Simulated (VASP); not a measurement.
Set up this calculation in VASP 6.6.1, as the native input.

```
Task                   : single point
Functional             : PBE
Potentials or basis    : VASP PAW PBE potentials, release 64 (Cs_sv, Cl)
Cutoff                 : 400 eV
k mesh                 : 1 × 1 × 1
Occupations            : fermi-dirac, width 0.1034 eV
Spin                   : no spin polarisation
Dipole correction      : no
Further INCAR settings : ALGO = Normal; EDIFF = 1e-06; NBANDS = 78
```

The structure of CsCl lies in POSCAR:

```
CsCl
1.0
    0.0000000000      0.0000000000     -8.3545124439
    0.0000000000     -8.3545124439      0.0000000000
   -8.3545124439      0.0000000000      0.0000000000
Cs Cl
8 8
Direct
    0.4727777984      0.4816209237      0.4985887600
    0.0110188357      0.5097724168      0.5032217054
    0.4726964053      0.0161998681      0.5091786060
    0.0407378650      0.0326420006      0.4983086719
    0.5126161495      0.4773707654     -0.0192861045
   -0.0213844915      0.5306649586      0.0104007266
    0.4859603750     -0.0433295183     -0.0022943290
   -0.0063038987      0.0276178893      0.0263336731
    0.2734525821      0.2393510110      0.2216055111
    0.7410523405      0.2929956735      0.2044395782
    0.2659529224      0.7339238575      0.2634083096
    0.7723444119      0.8164918116      0.3143528743
    0.2533280086      0.2096760298      0.8072639840
    0.7414634955      0.2437340316      0.6968401854
    0.3171608179      0.7596777242      0.7368099624
    0.8445674176      0.7450228893      0.7680199225
```

This cell differs from its parent crystal: dynamics (nvt langevin) at 1200 K, volume x 1.04, from the last frame before.

One way to write it, as run:

INCAR

```
SYSTEM = CsCl
ALGO = Normal
EDIFF = 1E-6
ENCUT = 400
GGA = PE
GGA_COMPAT = .False.
ISIF = 2
ISMEAR = -1
LASPH = .True.
LCHARG = .False.
LREAL = .False.
LWAVE = .False.
NBANDS = 78
NELM = 120
PREC = Accurate
SIGMA = 0.1034
```

KPOINTS

```
k-points
0
Gamma
  1 1 1
  0 0 0
```

Potentials or basis: VASP PAW PBE potentials, release 64 (Cs_sv, Cl).

Run with:

```sh
$ cat potpaw_PBE.64/Cs_sv/POTCAR potpaw_PBE.64/Cl/POTCAR > POTCAR
$ mpirun -np 1 vasp_gam > vasp.out
```

Results of the run:

```json
{"Pressure": "2.4 GPa", "Largest force": "1.088 eV/Å"}
```

Caveat: the k points lie up to 0.75 Å⁻¹ apart; the atoms stand as in a frame of molecular dynamics; forces of over 1 eV/Å act on the atoms, so gaps and moduli don't describe the material at rest.

Wall time 24 s on 1 thread of Intel(R) Xeon(R) 6975P-C (Granite Rapids), on a shared host, peak memory 0.36 GiB.
